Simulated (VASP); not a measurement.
# NiPdO4 (a cell with a defect) in VASP: single point with r2SCAN

Aim: the single point of NiPdO4 (a cell with a defect) with r2SCAN.

Program: VASP 6.6.1. These are calculated values, not measurements. Logs are shortened: lines on timing, memory, paths and dates and some standing lists are left out, and cuts for length are marked.

### Step 1. The cell of the first run

The cell holds a defect, 6 atoms: a = 3.699 Å, b = 3.673 Å, c = 5.221 Å, α = 89.83°, β = 89.84°, γ = 89.59°.

### Step 2. Single point, r2SCAN, collinear spin, ferromagnetic start

Input file POSCAR:

```
NiPdO4
1.0
   -2.6063600000      0.0052860000      2.6249360000
    2.5880520000      0.0055570000      2.6066270000
    0.0002710000      5.2209520000      0.0108440000
Pd Ni O
1 1 4
Direct
    0.0045400000      0.9785920000      0.0038130000
    0.5083410000      0.5003710000      0.5012060000
    0.9900690000      0.4821580000      0.2477410000
    0.4887270000      0.9768070000      0.7422050000
    0.0064210000      0.5048750000      0.7401140000
    0.5173120000      0.0012260000      0.2676060000
```

Input file INCAR.step1:

```
SYSTEM = NiPdO4
ALGO = Normal ; EDIFF = 1E-4
ENCUT = 520 ; GGA = PE
ISMEAR = 0 ; ISPIN = 2
LASPH = .TRUE. ; LCHARG = .FALSE.
LMAXMIX = 4 ; LREAL = .FALSE.
LWAVE = .TRUE. ; MAGMOM = -0.4 -1.6 -0.4 -0.5 -0.4 -0.5
NBANDS = 35 ; NELECT = 46.0
NELM = 150 ; PREC = Accurate
SIGMA = 0.1844
```

Input file INCAR.step2:

```
SYSTEM = NiPdO4
ALGO = Normal ; EDIFF = 1E-6
ENCUT = 520 ; ISIF = 2
ISMEAR = 0 ; ISPIN = 2
ISTART = 1 ; LASPH = .TRUE.
LCHARG = .TRUE. ; LELF = .TRUE.
LMAXMIX = 4 ; LMIXTAU = .TRUE.
LORBIT = 11 ; LREAL = .FALSE.
LVHAR = .TRUE. ; LWAVE = .FALSE.
MAGMOM = -0.4 -1.6 -0.4 -0.5 -0.4 -0.5 ; METAGGA = R2SCAN
NBANDS = 35 ; NELECT = 46.0
NELM = 150 ; PREC = Accurate
SIGMA = 0.1844
```

Input file KPOINTS:

```
Automatic mesh
0
Gamma
  5 5 4
  0.5 0.5 0
```

Potentials or basis: VASP PAW PBE potentials, release 64 (Pd, Ni, O).

The run is started by

```bash
cat potpaw_PBE.64/Pd/POTCAR potpaw_PBE.64/Ni/POTCAR potpaw_PBE.64/O/POTCAR > POTCAR
cp INCAR.step1 INCAR
mpirun -np 1 vasp_std > vasp.out
cp INCAR.step2 INCAR
mpirun -np 1 vasp_std > vasp.out
```

OUTCAR:

```text
SYSTEM = NiPdO4
   EDIFF = 1E-6
   ENCUT = 520
   ISIF = 2
   ISMEAR = 0
   ISPIN = 2
   ISTART = 1
   LASPH = .TRUE.
   LORBIT = 11
   LREAL = .FALSE.
   METAGGA = R2SCAN
   NELECT = 46.0
   NELM = 150
   PREC = Accurate

 ion  position               nearest neighbor table
   1  0.005  0.979  0.004-   3 2.22   5 2.22   3 2.25   4 2.25   6 2.27   6 2.35   4 2.35   5 2.37

   2  0.508  0.500  0.501-   4 2.16   6 2.20   6 2.21   3 2.22   5 2.23   5 2.23   4 2.30   3 2.33

   3  0.990  0.482  0.248-   2 2.22   1 2.22   1 2.25   2 2.33
   4  0.489  0.977  0.742-   2 2.16   1 2.25   2 2.30   1 2.35
   5  0.006  0.505  0.740-   1 2.22   2 2.23   2 2.23   1 2.37
   6  0.517  0.001  0.268-   2 2.20   2 2.21   1 2.27   1 2.35

  LATTYP: Found a triclinic cell.
 ALAT       =     3.6732204334
 B/A-ratio  =     1.4141390011
 C/A-ratio  =     1.4213585499
 COS(alpha) =     0.0000967559
 COS(beta)  =     0.0030233191
 COS(gamma) =     0.7020674656

  Lattice vectors:

 A1 = (   2.5880520000,   0.0055570000,   2.6066270000)
 A2 = (   5.1944120000,   0.0002710000,  -0.0183090000)
 A3 = (   0.0002710000,   5.2209520000,   0.0108440000)

Analysis of symmetry for initial positions (statically):
=====================================================================
 Subroutine PRICEL returns:
 Original cell was already a primitive cell.

 Routine SETGRP: Setting up the symmetry group for a
 triclinic supercell.

 Subroutine GETGRP returns: Found  1 space group operations
 (whereof  1 operations were pure point group operations)
 out of a pool of  2 trial point group operations.

The static configuration has the point symmetry C_1 .

Analysis of symmetry for dynamics (positions and initial velocities):
=====================================================================
 Subroutine PRICEL returns:
 Original cell was already a primitive cell.

 Routine SETGRP: Setting up the symmetry group for a
 triclinic supercell.

 Subroutine GETGRP returns: Found  1 space group operations
 (whereof  1 operations were pure point group operations)
 out of a pool of  2 trial point group operations.

The dynamic configuration has the point symmetry C_1 .

Analysis of structural, dynamic, and magnetic symmetry:
=====================================================================
 Subroutine PRICEL returns:
 Original cell was already a primitive cell.

 Routine SETGRP: Setting up the symmetry group for a
 triclinic supercell.

 Subroutine GETGRP returns: Found  1 space group operations
 (whereof  1 operations were pure point group operations)
 out of a pool of  2 trial point group operations.

The overall configuration has the point symmetry C_1 .

 Subroutine INISYM returns: Found  1 space group operations
 (whereof  1 operations are pure point group operations),
 and found     1 'primitive' translations

----------------------------------------------------------------------------------------

                                     Primitive cell

  volume of cell :      70.9382

  direct lattice vectors                    reciprocal lattice vectors
    -2.606360000  0.005286000  2.624936000    -0.191843168 -0.000385666  0.190476903
     2.588052000  0.005557000  2.606627000     0.193190726 -0.000408450  0.191824387
     0.000271000  5.220952000  0.010844000    -0.000011392  0.191536775 -0.000397021

  length of vectors
     3.699111974  3.673220433  5.220963269     0.270343116  0.272248818  0.191537187

  position of ions in fractional coordinates (direct lattice)
     0.004540000  0.978592000  0.003813000
     0.508341000  0.500371000  0.501206000
     0.990069000  0.482158000  0.247741000
     0.488727000  0.976807000  0.742205000
     0.006421000  0.504875000  0.740114000
     0.517312000  0.001226000  0.267606000

  ion indices of the primitive-cell ions
   primitive index   ion index
                 1           1
                 2           2
                 3           3
                 4           4
                 5           5
                 6           6

----------------------------------------------------------------------------------------

 KPOINTS: Automatic mesh

Automatic generation of k-mesh.
 Grid dimensions read from file:
 generate k-points for:    5    5    4

 Generating k-lattice:

  Cartesian coordinates                     Fractional coordinates (reciprocal lattice)
    -0.038368634 -0.000077133  0.038095381     0.200000000 -0.000000000  0.000000000
     0.038638145 -0.000081690  0.038364877     0.000000000  0.200000000  0.000000000
    -0.000002848  0.047884194 -0.000099255     0.000000000 -0.000000000  0.250000000

  Length of vectors
     0.054068623  0.054449764  0.047884297

  Shift w.r.t. Gamma in fractional coordinates (k-lattice)
     0.500000000  0.500000000  0.000000000

 Subroutine IBZKPT returns following result:
 ===========================================

 Found     51 irreducible k-points:

 Following reciprocal coordinates:
            Coordinates               Weight
  0.100000  0.100000  0.000000      2.000000
  0.300000  0.100000  0.000000      2.000000
  0.500000  0.100000  0.000000      2.000000
 -0.300000  0.100000  0.000000      2.000000
 -0.100000  0.100000  0.000000      2.000000
  0.100000  0.300000 -0.000000      2.000000
[... 16 lines left out ...]
 -0.100000  0.300000  0.250000      2.000000
  0.100000  0.500000  0.250000      2.000000
 [... further k-points ...]
   k-points           NKPTS =     51   k-points in BZ     NKDIM =     51   number of bands    NBANDS=     35
   number of dos      NEDOS =    301   number of ions     NIONS =      6
   total plane-waves  NPLWV =  31360
   dimension x,y,z NGX =    28 NGY =   28 NGZ =   40
   dimension x,y,z NGXF=    56 NGYF=   56 NGZF=   80
   ions per type =               1   1   4
   NGX,Y,Z   is equivalent  to a cutoff of  12.58, 12.67, 12.74 a.u.
   NGXF,Y,Z  is equivalent  to a cutoff of  25.17, 25.34, 25.47 a.u.
 SYSTEM =  NiPdO4
   PREC   = accura    normal or accurate (medium, high low for compatibility)
   ISTART =      1    job   : 0-new  1-cont  2-samecut
   ICHARG =      0    charge: 1-file 2-atom 10-const
   ISPIN  =      2    spin polarized calculation?
   LNONCOLLINEAR =      F non collinear calculations
   LSORBIT =      F    spin-orbit coupling
   LASPH  =      T    aspherical Exc in radial PAW
   ENCUT  =  520.0 eV  38.22 Ry    6.18 a.u.   6.88  6.83  9.71*2*pi/ulx,y,z
   NELM   =    150;   NELMIN=  2; NELMDL=  0     # of ELM steps
   EDIFF  = 0.1E-05   stopping-criterion for ELM
   LREAL  =      F    real-space projection
   EDIFFG = 0.1E-04   stopping-criterion for IOM
   NSW    =      0    number of steps for IOM
   IBRION =     -1    ionic relax: 0-MD 1-quasi-New 2-CG
   NFREE  =      0    steps in history (QN), initial steepest desc. (CG)
   ISIF   =      2    stress and relaxation
   ISYM   =      2    0-nonsym 1-usesym 2-fastsym
   POTIM  = 0.5000    time-step for ionic-motion
   TEBEG  =    0.0;   TEEND  =   0.0 temperature during run
   PSTRESS=    0.0 pullay stress
   NELECT =      46.0000    total number of electrons
   NUPDOWN=      -1.0000    fix difference up-down
   EMIN   =  10.00;   EMAX   =-10.00  energy-range for DOS
   EFERMI =   0.00;   METHOD = LEGACY
   ISMEAR =     0;   SIGMA  =   0.18  broadening in eV -4-tet -1-fermi 0-gaus
   EFERMI_NEDOS =   21; number of points for ismear=-14 and -15
   IALGO  =     38    algorithm
   IMIX   =      4    mixing-type and parameters
     AMIX     =   0.40;   BMIX     =  1.00
     AMIX_MAG =   1.60;   BMIX_MAG =  1.00
  volume/ion in A,a.u.               =      11.82        79.79
  Fermi-wavevector in a.u.,A,eV,Ry     =   1.416992  2.677726 27.318672  2.007866
  Thomas-Fermi vector in A             =   2.538269
   LORBIT       =     11    0 simple, 1 ext, 2 COOP (PROOUT), +10 PAW based schemes
   METAGGA = R2SCAN    functional components
   LHFCALC =     F    Hartree Fock is set to
   AEXX    =    0.0000 exact exchange contribution
   IVDW    =     0    specifies the selected vdW correction
   LEPSILON=     F    determine dielectric tensor
   LRPA    =     F    only Hartree local field effects (RPA)
 spin polarized calculation
 Gauss-broadening in eV      SIGMA  =   0.18
  energy-cutoff  :      520.00
  volume of cell :       70.94
 maximum number of plane-waves:      1936
   NGX = 13   NGY = 13   NGZ = 19

 number of electron      46.0000005 magnetization      -3.7556149

 Free energy of the ion-electron system (eV)
  ---------------------------------------------------
  ext. energy  EPLUGINS =         0.00000000
  ---------------------------------------------------
  free energy    TOTEN  =       -51.53642900 eV

  energy without entropy =      -51.47608423  energy(sigma->0) =      -51.50625661

 E-fermi :   4.1129     XC(G=0): -12.0095

 val. band max:        4.1052961852   @ k =   0.5000  -0.3000   0.2500
 cond. band min:       4.1157971318   @ k =   0.3000   0.5000   0.2500
 fundamental gap:      0.0105009466
 Fermi energy:         4.1129230242

 spin component 1

 k-point     1 :       0.1000    0.1000    0.0000
  band No.  band energies     occupation
      1     -15.5060      1.00000
      2     -14.3777      1.00000
      3     -13.8118      1.00000
      4     -12.9248      1.00000
      5      -2.3930      1.00000
      6      -1.6162      1.00000
[... 27 lines left out ...]
     34      18.8100      0.00000
     35      19.6579      0.00000

 k-point     2 :       0.3000    0.1000    0.0000
  band No.  band energies     occupation
      1     -15.1675      1.00000
      2     -14.2257      1.00000
      3     -14.0140      1.00000
      4     -13.2562      1.00000
      5      -1.9510      1.00000
      6      -1.3769      1.00000
[... 828 lines left out ...]
 k-point    24 :       0.1000    0.5000    0.2500
  band No.  band energies     occupation
      1     -14.5636      1.00000
      2     -14.4626      1.00000
      3     -13.9536      1.00000
      4     -13.7366      1.00000
      5      -1.3951      1.00000
      6      -0.8947      1.00000
[... 27 lines left out ...]
     34      18.7766      0.00000
     35      19.4225      0.00000

 [... further k-points ...]

 spin component 2

 k-point     1 :       0.1000    0.1000    0.0000
  band No.  band energies     occupation
      1     -16.2895      1.00000
      2     -15.2619      1.00000
      3     -14.7465      1.00000
      4     -13.9360      1.00000
      5      -2.9007      1.00000
      6      -2.2876      1.00000
[... 27 lines left out ...]
     34      18.3768      0.00000
     35      19.2281      0.00000

 k-point     2 :       0.3000    0.1000    0.0000
  band No.  band energies     occupation
      1     -15.9755      1.00000
      2     -15.1275      1.00000
      3     -14.9270      1.00000
      4     -14.2363      1.00000
      5      -2.4901      1.00000
      6      -2.0653      1.00000
[... 828 lines left out ...]
 k-point    24 :       0.1000    0.5000    0.2500
  band No.  band energies     occupation
      1     -15.4121      1.00000
      2     -15.3484      1.00000
      3     -14.8189      1.00000
      4     -14.7281      1.00000
      5      -1.9112      1.00000
      6      -1.6303      1.00000
[... 27 lines left out ...]
     34      18.5945      0.00000
     35      19.1548      0.00000

 [... further k-points ...]

------------------------ aborting loop because EDIFF is reached ----------------------------------------

  FORCE on cell =-STRESS in cart. coord.  units (eV):
  Direction    XX          YY          ZZ          XY          YZ          ZX
  --------------------------------------------------------------------------------------
  -------------------------------------------------------------------------------------
  Total       12.1572240     11.5359605     12.1981204     -1.8099860      0.1568760     -0.6101848
  in kB      274.5773262    260.5457630    275.5009920    -40.8794908      3.5431268    -13.7813458
  external PRESSURE =     270.2080271 kB  Pullay stress =       0.0000000 kB

 VOLUME and BASIS-vectors are now :
 -----------------------------------------------------------------------------
  energy-cutoff  :      520.00
  volume of cell :       70.94
      direct lattice vectors                 reciprocal lattice vectors
    -2.606360000  0.005286000  2.624936000    -0.191843168 -0.000385666  0.190476903
     2.588052000  0.005557000  2.606627000     0.193190726 -0.000408450  0.191824387
     0.000271000  5.220952000  0.010844000    -0.000011392  0.191536775 -0.000397021

 POSITION                                       TOTAL-FORCE (eV/Angst)
 -----------------------------------------------------------------------------------
      2.52082      0.02537      2.56278         0.356259     -0.219807      0.171115
     -0.02980      2.62224      2.64408        -0.005577      0.029440      0.001578
     -1.33256      1.30136      3.85836        -0.427934      0.043602      0.196312
      1.25443      3.88303      3.83710         0.351011      0.178645      0.133762
      1.29011      3.86694      1.34090         0.064780      0.011683     -0.314826
     -1.34506      1.39990      1.36401        -0.338539     -0.043563     -0.187942
 -----------------------------------------------------------------------------------
    total drift:                                0.002165     -0.001360     -0.006020

  FREE ENERGIE OF THE ION-ELECTRON SYSTEM (eV)
  ---------------------------------------------------
  free  energy   TOTEN  =       -51.5364289950 eV

  energy  without entropy=      -51.4760842305  energy(sigma->0) =      -51.50625661

 total charge

# of ion       s       p       d       tot
------------------------------------------
    1        0.386   0.470   8.371   9.227
    2        0.315   0.359   8.186   8.860
    3        1.602   3.354   0.000   4.956
    4        1.601   3.354   0.000   4.955
    5        1.601   3.353   0.000   4.954
    6        1.600   3.358   0.000   4.958
--------------------------------------------------
tot          7.105  14.248  16.557  37.910

 magnetization (x)

# of ion       s       p       d       tot
------------------------------------------
    1        0.013   0.017  -0.447  -0.416
    2        0.017   0.018  -1.595  -1.560
    3       -0.008  -0.357   0.000  -0.365
    4       -0.010  -0.436   0.000  -0.446
    5       -0.009  -0.382   0.000  -0.391
    6       -0.010  -0.417   0.000  -0.427
--------------------------------------------------
tot         -0.007  -1.557  -2.042  -3.606
```

It took 18 min on 1 thread of Intel Xeon Platinum 8259CL at 2.50GHz (Skylake/Cascade Lake), shared host; peak memory 0.34 GiB.

What came out:

```
Free energy                                           : -51.5364 eV
Largest force                                         : 0.473 eV/Å
Net moment                                            : -3.76 μB per cell
Site moments                                          : Pd -0.42; Ni -1.56; O -0.36, -0.45, -0.39, -0.43 μB
Valence electrons inside the program's atomic spheres : Pd 9.23; Ni 8.86; O 4.96, 4.95
```

Forces on the atoms (eV/Å):
```
Pd   0.356 -0.220  0.171
Ni  -0.006  0.029  0.002
O   -0.428  0.044  0.196
O    0.351  0.179  0.134
O    0.065  0.012 -0.315
O   -0.339 -0.044 -0.188
```

Caveat: the cell carries a net charge on a neutralising background, which shifts energy and pressure; the cell is charged against a uniform background, so pressure and absolute levels hang on convention; the PAW data sets were made with another functional, which shifts forces and pressure a little; semilocal functionals often make such compounds metallic where correlation or magnetic order opens a gap, which also shifts bond lengths.
